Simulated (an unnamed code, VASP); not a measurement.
**Two plane-wave programs on Ge**

```
Ge
1.0
    -2.53327    2.53327    1.39634
     2.53327   -2.53327    1.39634
     2.53327    2.53327   -1.39634
Ge
2
Direct
  0.25000 0.75000 0.50000
  0.50000 0.50000 0.00000
```

Alike in both runs: functional LDA; k mesh 13 × 13 × 13; no spin polarisation.

The unnamed code relaxed the structure, and its values are those at the end. VASP's run is a single point on that final structure, the one shown.

|  | VASP | unnamed code |
| --- | --- | --- |
| version | VASP 6.6.1 | unnamed code |
| potentials or method | VASP PAW LDA potentials, release 64 (Ge_d), cutoff 520 eV | plane waves, PAW |
| occupations | fermi-dirac, width 0.1 eV | fermi-dirac |
| valence electrons in the cell | 28 | 28 |

```tsv
	VASP	unnamed code	unnamed code less VASP
pressure (GPa)	0.0	0.0	-0.05
```

LDA's correlation is that of Perdew and Zunger in VASP and of Perdew and Wang (1992) in the unnamed code.
